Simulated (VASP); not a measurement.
The system is RaSi.

```xyz
2
Lattice="4.1225 0.0000 0.0000 0.0000 4.1225 0.0000 0.0000 0.0000 4.1225" Properties=species:S:1:pos:R:3 pbc="T T T"
Ra    0.0000    0.0000    0.0000
Si    2.0612    2.0612    2.0612
```

Base run:

- Program: VASP 6.6.1
- Functional: PBEsol
- Potentials or basis: VASP PAW PBE potentials, release 64 (Ra_sv, Si)
- Cutoff: 500 eV
- k mesh: 8 × 8 × 8
- Occupations: gaussian, width 0.05 eV
- Spin: no spin polarisation

Its results: band gap on the k mesh zero (bands 7 and 8 overlap by 2.97 eV); pressure -1.7 GPa.

Q: After a change of settings the same cell gave: band gap on the k mesh zero (bands 7 and 8 overlap by 2.93 eV); pressure -2.6 GPa. Which change was it?
A. functional from PBEsol to PBE
B. functional from PBEsol to PBE; k mesh from 8 × 8 × 8, through Γ to 8 × 8 × 8, shifted
C. functional from PBEsol to r2SCAN; cutoff from 500 eV to 550 eV
D. functional from PBEsol to LDA; potentials or basis from VASP PAW PBE potentials, release 64 (Ra_sv, Si) to VASP PAW LDA potentials, release 64 (Ra_sv, Si)

A: D.

Caveats: spin-orbit coupling is left out, which moves the levels of the heavy elements; the PAW data sets were made with another functional, which shifts forces and pressure a little (at least some runs).

Time and hardware: 6 timed runs behind this (inputs of 2 atoms) needed 34 s to 3 min of wall time each (median 43 s), on one MPI rank of Intel Xeon 8259CL. Of these: PBE single point (2 runs), 34 to 40 s each; PBEsol single point, 38 s; LDA single point, 46 s; r2SCAN single point, 3 min. This isn't a like-for-like benchmark. The hosts were shared, so the times are rough.
